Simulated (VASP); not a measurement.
A run of VASP 6.6.1 is set up as follows.

INCAR

```
ALGO     = Normal         # electronic algorithm
EDIFF    = 1E-6           # SCF threshold, eV
ENCUT    = 500            # plane-wave cutoff, eV
GGA_COMPAT= False        
ISIF     = 2              # what is computed and relaxed
ISMEAR   = 0              # smearing method
LASPH    = True           # aspherical terms in the spheres
LCHARG   = True           # write CHGCAR
LELF     = True           # ELF
LREAL    = False          # projectors in reciprocal space
LVHAR    = True         
LWAVE    = False          # write WAVECAR
NBANDS   = 16             # bands
NELM     = 120            # most SCF steps
PREC     = Accurate       # precision mode
SIGMA    = 0.1            # smearing width, eV
```

KPOINTS

```
k-points
0
Gamma
  6 6 6
```

File POSCAR:

```
GaAs
1.0
    0.0000000000      2.8268500000      2.8268500000
    2.8268500000      0.0000000000      2.8268500000
    2.8268500000      2.8268500000      0.0000000000
Ga As
1 1
Direct
    0.0000000000      0.0000000000      0.0000000000
    0.7500000000      0.7500000000      0.7500000000
```

Potentials or basis: VASP PAW LDA potentials, release 64 (Ga_d, As).

Launch:

```console
$ cat potpaw_LDA.64/Ga_d/POTCAR potpaw_LDA.64/As/POTCAR > POTCAR
$ mpirun -np 1 vasp_std > vasp.out
```

Task: Predict the pressure.

Result: -1.6 GPa.

Task: Estimate the band gap on the k mesh.

Result: 0.33 eV.

Caveat: semilocal functionals underestimate gaps, and a narrow one can read as zero.

The LDA single point behind this (2 atoms in its input) took 12 s (wall time) on one MPI rank of Intel Xeon 8481C. The host was shared with other jobs, which can slow a run.
